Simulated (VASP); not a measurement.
Here is a VASP 6.6.1 calculation.

File INCAR:

```
PREC     = Accurate       # precision mode
ENCUT    = 520            # plane-wave cutoff, eV
EDIFF    = 1E-7           # SCF threshold, eV
ISMEAR   = -1             # smearing method
SIGMA    = 0.02           # smearing width, eV
LREAL    = False          # projectors in reciprocal space
LASPH    = True           # aspherical terms in the spheres
NELM     = 100            # most SCF steps
ALGO     = Normal         # electronic algorithm
ISIF     = 2              # what is computed and relaxed
LWAVE    = False          # write WAVECAR
LCHARG   = True           # write CHGCAR
GGA      = PE             # functional
LELF     = True           # ELF
LVHAR    = True         
NBANDS   = 45             # bands
```

Contents of KPOINTS:

```
Automatic mesh
0
Gamma
  4 4 9
```

Contents of POSCAR:

```
Si3N4
1.0
    7.6170000000      0.0000000000      0.0000000000
   -3.8085000000      6.5965155006      0.0000000000
    0.0000000000      0.0000000000      3.0008020000
Si N
6 8
Direct
    0.1745315609      0.7697890395      0.2500000000
    0.4047425213      0.1745315609      0.7500000000
    0.2302109605      0.4047425213      0.2500000000
    0.8254684391      0.2302109605      0.7500000000
    0.5952574787      0.8254684391      0.2500000000
    0.7697890395      0.5952574787      0.7500000000
    0.3333333333      0.6666666667      0.2500000000
    0.6666666667      0.3333333333      0.7500000000
    0.3298227352      0.0331543465      0.2500000000
    0.2966683887      0.3298227352      0.7500000000
    0.9668456535      0.2966683887      0.2500000000
    0.6701772648      0.9668456535      0.7500000000
    0.7033316113      0.6701772648      0.2500000000
    0.0331543465      0.7033316113      0.7500000000
```

Potentials or basis: VASP PAW PBE potentials, release 64 (Si, N).

Command:

```console
$ cat potpaw_PBE.64/Si/POTCAR potpaw_PBE.64/N/POTCAR > POTCAR
$ mpirun -np 1 vasp_std > vasp.out
```

(1) Predict the band gap on the k mesh.

(2) What does it give for the pressure?

Answers

(1) 3.71 eV (least direct gap 4.07 eV).

(2) -3.5 GPa.

Caveat: the cell differs from its parent crystal (z stretched by +3 %, then relaxed in part); the stress differs along the axes, from -12 to 1 GPa.

Cost: the PBE single point behind this (14 atoms in its input) took 2.6 min (wall time) on one MPI rank of Intel Xeon 8481C. The host was shared with other jobs.
